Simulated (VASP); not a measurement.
# GaN (P3m1) in VASP: single point with PBE

Aim: the single point of GaN with PBE.

Everything below comes from runs of VASP 6.6.1. Logs are shortened: lines on timing, memory, paths and dates and some standing lists are left out, and cuts for length are marked.

### Step 1. The cell of the first run

The structure is trigonal, space group P3m1 (No. 156). Conventional cell: a = 3.018 Å, b = 3.018 Å, c = 20.786 Å, α = 90.00°, β = 90.00°, γ = 120.00°. Within 2.8 Å of Ga (site symmetry 3m) lie 6 N at 2.13 Å. Ga (site symmetry 3m) has 6 N at 2.13 Å within 2.8 Å. Within 2.8 Å of Ga (site symmetry 3m) lie 6 N at 2.13 Å. Ga (site symmetry 3m) has 6 N at 2.13 Å within 2.8 Å. Within 2.8 Å of Ga (site symmetry 3m) lie 6 N at 2.13 Å. Within 2.8 Å of Ga (site symmetry 3m) lie 3 N at 2.13 Å. N (site symmetry 3m) has 6 Ga at 2.13 Å within 2.8 Å. Within 2.8 Å of N (site symmetry 3m) lie 6 Ga at 2.13 Å.

### Step 2. Single point, PBE (the distance across one plane changed)

File INCAR:

```
  ALGO = Normal
  EDIFF = 1E-6
  ENCUT = 520
  GGA = PE
  ISIF = 2
  ISMEAR = 0
  LASPH = T
  LCHARG = T
  LELF = T
  LREAL = F
  LVHAR = T
  LWAVE = F
  NBANDS = 66
  NELM = 100
  PREC = Accurate
  SIGMA = 0.05
```

File KPOINTS:

```
k-points
0
Gamma
  13 13 3
```

File POSCAR:

```
GaN
1.0
    2.1341311777     -2.1341311777      0.0000000000
    2.1341311777      0.0000000000     -2.1341311777
   12.0006263257     12.0006263257     12.0006263257
Ga N
6 6
Direct
    1.0000000000      0.0000000000      0.2667524744
    0.3333333333      0.3333333333      0.1481958191
    0.6666666667      0.6666666667      0.3853091297
    1.0000000000      1.0000000000      0.6224224402
    0.3333333333      0.3333333333      0.5038657849
    0.6666666667      0.6666666667      0.0296391638
    0.6666666667      0.6666666667      0.2074741467
    0.0000000000      0.0000000000      0.0889174915
    0.3333333333      0.3333333333      0.3260308020
    0.6666666667      0.6666666667      0.5631441126
    1.0000000000      1.0000000000      0.4445874573
    0.3333333333      0.3333333333      0.6817007679
```

Potentials or basis: VASP PAW PBE potentials, release 64 (Ga_d, N).

The run is started by

```bash
> cat potpaw_PBE.64/Ga_d/POTCAR potpaw_PBE.64/N/POTCAR > POTCAR
> mpirun -np 1 vasp_std > vasp.out
```

OUTCAR:

```text
EDIFF = 1E-6
   ENCUT = 520
   GGA = PE
   ISIF = 2
   ISMEAR = 0
   LASPH = T
   LREAL = F
   NELM = 100
   PREC = Accurate

 ion  position               nearest neighbor table
   1  0.000  0.000  0.267-   9 2.13   9 2.13   9 2.13   7 2.13   7 2.13   7 2.13
   2  0.333  0.333  0.148-   7 2.13   7 2.13   8 2.13   8 2.13   8 2.13   7 2.13
   3  0.667  0.667  0.385-  11 2.13  11 2.13  11 2.13   9 2.13   9 2.13   9 2.13
   4  0.000  0.000  0.622-  10 2.13  10 2.13  10 2.13  12 2.13  12 2.13  12 2.13
   5  0.333  0.333  0.504-  11 2.13  11 2.13  11 2.13  10 2.13  10 2.13  10 2.13
   6  0.667  0.667  0.030-   8 2.13   8 2.13   8 2.13
   7  0.667  0.667  0.207-   2 2.13   2 2.13   2 2.13   1 2.13   1 2.13   1 2.13
   8  0.000  0.000  0.089-   2 2.13   2 2.13   2 2.13   6 2.13   6 2.13   6 2.13
   9  0.333  0.333  0.326-   1 2.13   1 2.13   1 2.13   3 2.13   3 2.13   3 2.13
  10  0.667  0.667  0.563-   4 2.13   4 2.13   4 2.13   5 2.13   5 2.13   5 2.13
  11  0.000  0.000  0.445-   5 2.13   3 2.13   5 2.13   5 2.13   3 2.13   3 2.13
  12  0.333  0.333  0.682-   4 2.13   4 2.13   4 2.13

  LATTYP: Found a hexagonal cell.
 ALAT       =     3.0181172554
 C/A-ratio  =     6.8869738184

  Lattice vectors:

 A1 = (  -2.1341311777,   0.0000000000,   2.1341311777)
 A2 = (   2.1341311777,  -2.1341311777,   0.0000000000)
 A3 = (  12.0006263257,  12.0006263257,  12.0006263257)

Analysis of symmetry for initial positions (statically):
=====================================================================
 Subroutine PRICEL returns:
 Original cell was already a primitive cell.

 Routine SETGRP: Setting up the symmetry group for a
 hexagonal supercell.

 Subroutine GETGRP returns: Found  6 space group operations
 (whereof  6 operations were pure point group operations)
 out of a pool of 24 trial point group operations.

The static configuration has the point symmetry C_3v.

Analysis of symmetry for dynamics (positions and initial velocities):
=====================================================================
 Subroutine PRICEL returns:
 Original cell was already a primitive cell.

 Routine SETGRP: Setting up the symmetry group for a
 hexagonal supercell.

 Subroutine GETGRP returns: Found  6 space group operations
 (whereof  6 operations were pure point group operations)
 out of a pool of 24 trial point group operations.

The dynamic configuration has the point symmetry C_3v.

 Subroutine INISYM returns: Found  6 space group operations
 (whereof  6 operations are pure point group operations),
 and found     1 'primitive' translations

----------------------------------------------------------------------------------------

                                     Primitive cell

  volume of cell :     163.9711

  direct lattice vectors                    reciprocal lattice vectors
     2.134131178 -2.134131178  0.000000000     0.156191586 -0.312383172  0.156191586
     2.134131178  0.000000000 -2.134131178     0.156191586  0.156191586 -0.312383172
    12.000626326 12.000626326 12.000626326     0.027776328  0.027776328  0.027776328

  length of vectors
     3.018117255  3.018117255 20.785694519     0.382589688  0.382589688  0.048110011

  position of ions in fractional coordinates (direct lattice)
     0.000000000  0.000000000  0.266752474
     0.333333333  0.333333333  0.148195819
     0.666666667  0.666666667  0.385309130
     0.000000000  0.000000000  0.622422440
     0.333333333  0.333333333  0.503865785
     0.666666667  0.666666667  0.029639164
     0.666666667  0.666666667  0.207474147
     0.000000000  0.000000000  0.088917491
     0.333333333  0.333333333  0.326030802
     0.666666667  0.666666667  0.563144113
     0.000000000  0.000000000  0.444587457
     0.333333333  0.333333333  0.681700768

  ion indices of the primitive-cell ions
   primitive index   ion index
                 1           1
                 2           2
                 3           3
                 4           4
                 5           5
                 6           6
                 7           7
                 8           8
                 9           9
                10          10
                11          11
                12          12

----------------------------------------------------------------------------------------

 KPOINTS: k-points

Automatic generation of k-mesh.
 Grid dimensions read from file:
 generate k-points for:   13   13    3

 Generating k-lattice:

  Cartesian coordinates                     Fractional coordinates (reciprocal lattice)
     0.012014737 -0.024029475  0.012014737     0.076923077  0.000000000  0.000000000
     0.012014737  0.012014737 -0.024029475     0.000000000  0.076923077  0.000000000
     0.009258776  0.009258776  0.009258776     0.000000000  0.000000000  0.333333333

  Length of vectors
     0.029429976  0.029429976  0.016036670

  Shift w.r.t. Gamma in fractional coordinates (k-lattice)
     0.000000000  0.000000000  0.000000000

 Subroutine IBZKPT returns following result:
 ===========================================

 Found     56 irreducible k-points:

 Following reciprocal coordinates:
            Coordinates               Weight
  0.000000  0.000000  0.000000      1.000000
  0.076923  0.000000  0.000000      6.000000
  0.153846  0.000000  0.000000      6.000000
  0.230769  0.000000  0.000000      6.000000
  0.307692  0.000000  0.000000      6.000000
  0.384615  0.000000  0.000000      6.000000
[... 16 lines left out ...]
  0.076923  0.000000  0.333333      6.000000
  0.076923  0.076923  0.333333      6.000000
 [... further k-points ...]
   k-points           NKPTS =     56   k-points in BZ     NKDIM =     56   number of bands    NBANDS=     66
   number of dos      NEDOS =    301   number of ions     NIONS =     12
   total plane-waves  NPLWV =  92160
   dimension x,y,z NGX =    24 NGY =   24 NGZ =  160
   dimension x,y,z NGXF=    48 NGYF=   48 NGZF=  320
   ions per type =               6   6
   NGX,Y,Z   is equivalent  to a cutoff of  13.22, 13.22, 12.80 a.u.
   NGXF,Y,Z  is equivalent  to a cutoff of  26.44, 26.44, 25.59 a.u.
 SYSTEM =  unknown system
   PREC   = accura    normal or accurate (medium, high low for compatibility)
   ISTART =      0    job   : 0-new  1-cont  2-samecut
   ICHARG =      2    charge: 1-file 2-atom 10-const
   ISPIN  =      1    spin polarized calculation?
   LNONCOLLINEAR =      F non collinear calculations
   LSORBIT =      F    spin-orbit coupling
   LASPH  =      T    aspherical Exc in radial PAW
   ENCUT  =  520.0 eV  38.22 Ry    6.18 a.u.   5.61  5.61 38.65*2*pi/ulx,y,z
   NELM   =    100;   NELMIN=  2; NELMDL= -5     # of ELM steps
   EDIFF  = 0.1E-05   stopping-criterion for ELM
   LREAL  =      F    real-space projection
   EDIFFG = 0.1E-04   stopping-criterion for IOM
   NSW    =      0    number of steps for IOM
   IBRION =     -1    ionic relax: 0-MD 1-quasi-New 2-CG
   NFREE  =      0    steps in history (QN), initial steepest desc. (CG)
   ISIF   =      2    stress and relaxation
   ISYM   =      2    0-nonsym 1-usesym 2-fastsym
   POTIM  = 0.5000    time-step for ionic-motion
   TEBEG  =    0.0;   TEEND  =   0.0 temperature during run
   PSTRESS=    0.0 pullay stress
   NELECT =     108.0000    total number of electrons
   NUPDOWN=      -1.0000    fix difference up-down
   EMIN   =  10.00;   EMAX   =-10.00  energy-range for DOS
   EFERMI =   0.00;   METHOD = LEGACY
   ISMEAR =     0;   SIGMA  =   0.05  broadening in eV -4-tet -1-fermi 0-gaus
   EFERMI_NEDOS =   21; number of points for ismear=-14 and -15
   IALGO  =     38    algorithm
   IMIX   =      4    mixing-type and parameters
     AMIX     =   0.40;   BMIX     =  1.00
     AMIX_MAG =   1.60;   BMIX_MAG =  1.00
  volume/ion in A,a.u.               =      13.66        92.21
  Fermi-wavevector in a.u.,A,eV,Ry     =   1.424384  2.691695 27.604432  2.028869
  Thomas-Fermi vector in A             =   2.544880
   LORBIT       =      0    0 simple, 1 ext, 2 COOP (PROOUT), +10 PAW based schemes
   GGA     = PE    functional components
   LHFCALC =     F    Hartree Fock is set to
   AEXX    =    0.0000 exact exchange contribution
   IVDW    =     0    specifies the selected vdW correction
   LEPSILON=     F    determine dielectric tensor
   LRPA    =     F    only Hartree local field effects (RPA)
 non-spin polarized calculation
 Gauss-broadening in eV      SIGMA  =   0.05
  energy-cutoff  :      520.00
  volume of cell :      163.97
 maximum number of plane-waves:      4463
   NGX = 11   NGY = 11   NGZ = 77

 number of electron     108.0000002 magnetization

 Free energy of the ion-electron system (eV)
  ---------------------------------------------------
  ext. energy  EPLUGINS =         0.00000000
  ---------------------------------------------------
  free energy    TOTEN  =       -63.30476175 eV

  energy without entropy =      -63.29514206  energy(sigma->0) =      -63.29995191

 E-fermi :   3.6851     XC(G=0): -10.0847

 val. band max:        3.6831070719   @ k =   0.4615   0.2308  -0.0000
 cond. band min:       3.6911562698   @ k =   0.1538   0.0769   0.3333
 fundamental gap:      0.0080491979
 Fermi energy:         3.6850892811

 k-point     1 :       0.0000    0.0000    0.0000
  band No.  band energies     occupation
      1     -13.7063      2.00000
      2     -13.3146      2.00000
      3     -12.7212      2.00000
      4     -11.9981      2.00000
      5     -11.2716      2.00000
      6     -10.9394      2.00000
[... 58 lines left out ...]
     65      12.3528      0.00000
     66      12.5145      0.00000

 k-point     2 :       0.0769    0.0000    0.0000
  band No.  band energies     occupation
      1     -13.6099      2.00000
      2     -13.2276      2.00000
      3     -12.6562      2.00000
      4     -11.9897      2.00000
      5     -11.4349      2.00000
      6     -10.9351      2.00000
[... 1507 lines left out ...]
     65      12.2049      0.00000
     66      12.5982      0.00000

 k-point    24 :       0.0769    0.0769    0.3333
  band No.  band energies     occupation
      1     -13.6099      2.00000
      2     -13.2276      2.00000
      3     -12.6562      2.00000
      4     -11.9897      2.00000
      5     -11.4348      2.00000
      6     -10.9351      2.00000
[... 58 lines left out ...]
     65      12.2363      0.00000
     66      12.5701      0.00000

 [... further k-points ...]
[... 5 lines left out ...]
  --------------------------------------------------------------------------------------
  -------------------------------------------------------------------------------------
  Total        0.4984124      0.4984124      0.4984124      0.3100297      0.3100297      0.3100297
  in kB        4.8700346      4.8700346      4.8700346      3.0293295      3.0293295      3.0293295
  external PRESSURE =       4.8700346 kB  Pullay stress =       0.0000000 kB

 VOLUME and BASIS-vectors are now :
 -----------------------------------------------------------------------------
  energy-cutoff  :      520.00
  volume of cell :      163.97
      direct lattice vectors                 reciprocal lattice vectors
     2.134131178 -2.134131178  0.000000000     0.156191586 -0.312383172  0.156191586
     2.134131178  0.000000000 -2.134131178     0.156191586  0.156191586 -0.312383172
    12.000626326 12.000626326 12.000626326     0.027776328  0.027776328  0.027776328

 POSITION                                       TOTAL-FORCE (eV/Angst)
 -----------------------------------------------------------------------------------
      3.20120      3.20120      3.20120         0.045819      0.045819      0.045819
      3.20120      1.06707      1.06707         0.162176      0.162176      0.162176
      7.46946      3.20120      3.20120         0.027003      0.027003      0.027003
      7.46946      7.46946      7.46946         1.129813      1.129813      1.129813
      7.46946      5.33533      5.33533         0.062540      0.062540      0.062540
      3.20120     -1.06707     -1.06707        -0.263362     -0.263362     -0.263362
      5.33533      1.06707      1.06707        -0.066297     -0.066297     -0.066297
      1.06707      1.06707      1.06707         0.091743      0.091743      0.091743
      5.33533      3.20120      3.20120        -0.027356     -0.027356     -0.027356
      9.60359      5.33533      5.33533        -0.438380     -0.438380     -0.438380
      5.33533      5.33533      5.33533        -0.083939     -0.083939     -0.083939
      9.60359      7.46946      7.46946        -0.639760     -0.639760     -0.639760
 -----------------------------------------------------------------------------------
    total drift:                                0.000853      0.000851      0.000851

  FREE ENERGIE OF THE ION-ELECTRON SYSTEM (eV)
  ---------------------------------------------------
  free  energy   TOTEN  =       -63.3047617476 eV

  energy  without entropy=      -63.2951420649  energy(sigma->0) =      -63.29995191
```

It took 12 min on 1 thread of Intel Xeon 6975P-C (Granite Rapids), shared host; peak memory 0.56 GiB.

What came out:

```
Free energy            : -63.3048 eV
Pressure               : 0.5 GPa
Largest force          : 1.957 eV/Å
Band gap on the k mesh : zero (bands 54 and 55 overlap by 0.85 eV)
```

Forces on the atoms (eV/Å):
```
Ga   0.046  0.046  0.046
Ga   0.162  0.162  0.162
Ga   0.027  0.027  0.027
Ga   1.130  1.130  1.130
Ga   0.063  0.063  0.063
Ga  -0.263 -0.263 -0.263
N   -0.066 -0.066 -0.066
N    0.092  0.092  0.092
N   -0.027 -0.027 -0.027
N   -0.438 -0.438 -0.438
N   -0.084 -0.084 -0.084
N   -0.640 -0.640 -0.640
```

Stress tensor (GPa, compression positive):
```
0.49 0.30 0.30
0.30 0.49 0.30
0.30 0.30 0.49
```

Caveat: the cell differs from its parent crystal (the distance across one plane changed); forces of over 1 eV/Å act on the atoms, so gaps and moduli don't describe the material at rest.
